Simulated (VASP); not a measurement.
Wanted: the native input for a VASP 6.6.1 run.

* Task: single point
* Functional: r2SCAN
* Potentials or basis: VASP PAW PBE potentials, release 64 (Zn, P, Si)
* Cutoff: 520 eV
* k mesh: 8 × 8 × 6
* Occupations: gaussian, width 0.01 eV
* Spin: no spin polarisation
* Dipole correction: no
* Further INCAR settings: ALGO = Normal; EDIFF = 1e-06; NBANDS = 21

Crystal: ZnSiP2.

```
CELL_PARAMETERS angstrom
3.64740 0.00000 0.00000
0.00000 3.64740 0.00000
0.00000 0.00000 5.44798
ATOMIC_POSITIONS crystal
Zn 0.00000 0.00000 0.00000
P 0.00000 0.50000 0.25778
P 0.50000 0.00000 0.74222
Si 0.50000 0.50000 0.50000
```

This cell differs from its parent crystal: biaxial xy strain -2.0%.

One way to write it, as run:

POSCAR

```
ZnSiP2
1.0
    3.6474010805      0.0000000000      0.0000000000
    0.0000000000      3.6474010805      0.0000000000
    0.0000000000      0.0000000000      5.4479816534
Zn P Si
1 2 1
Direct
    0.0000000000      0.0000000000      0.0000000000
    0.0000000000      0.5000000000      0.2577844243
    0.5000000000      0.0000000000      0.7422155757
    0.5000000000      0.5000000000      0.5000000000
```

INCAR.step1

```
SYSTEM = ZnSiP2
PREC     = Accurate       ! precision mode
ENCUT    = 520            ! plane-wave cutoff, eV
ISMEAR   = 0              ! smearing method
SIGMA    = 0.01           ! smearing width, eV
LREAL    = .FALSE.        ! projectors in reciprocal space
LASPH    = .TRUE.         ! aspherical terms in the spheres
NELM     = 100            ! most SCF steps
NBANDS   = 21             ! bands
GGA      = PE             ! functional
ALGO     = Normal         ! electronic algorithm
EDIFF    = 1E-4           ! SCF threshold, eV
LWAVE    = .TRUE.         ! write WAVECAR
LCHARG   = .FALSE.        ! write CHGCAR
```

INCAR.step2

```
SYSTEM = ZnSiP2
PREC     = Accurate       ! precision mode
ENCUT    = 520            ! plane-wave cutoff, eV
EDIFF    = 1E-6           ! SCF threshold, eV
ISMEAR   = 0              ! smearing method
SIGMA    = 0.01           ! smearing width, eV
LREAL    = .FALSE.        ! projectors in reciprocal space
LASPH    = .TRUE.         ! aspherical terms in the spheres
NELM     = 100            ! most SCF steps
ALGO     = Normal         ! electronic algorithm
ISIF     = 2              ! what is computed and relaxed
LWAVE    = .FALSE.        ! write WAVECAR
LCHARG   = .TRUE.         ! write CHGCAR
METAGGA  = R2SCAN         ! meta-GGA
LMIXTAU  = .TRUE.       
LELF     = .TRUE.         ! ELF
LVHAR    = .TRUE.       
NBANDS   = 21             ! bands
ISTART   = 1
```

KPOINTS

```
Automatic mesh
0
G
  8 8 6
  0 0 0
```

Potentials or basis: VASP PAW PBE potentials, release 64 (Zn, P, Si).

Command:

```bash
$ cat potpaw_PBE.64/Zn/POTCAR potpaw_PBE.64/P/POTCAR potpaw_PBE.64/Si/POTCAR > POTCAR
$ cp INCAR.step1 INCAR
$ mpirun -np 1 vasp_std > vasp.out
$ cp INCAR.step2 INCAR
$ mpirun -np 1 vasp_std > vasp.out
```

It gave:

| Item | Value |
| --- | --- |
| Pressure | 3.9 GPa |
| Largest force | 0.037 eV/Å |
| Band gap on the k mesh | 1.01 eV (least direct gap 1.03 eV) |

Caveat: the cell differs from its parent crystal (biaxial xy strain -2.0%); the cell stands under pressure; the PAW data sets were made with another functional, which shifts forces and pressure a little.

It took 3.3 min on 1 thread of Intel(R) Xeon(R) Platinum 8488C (Sapphire Rapids) (shared host), peak memory 0.24 GiB.
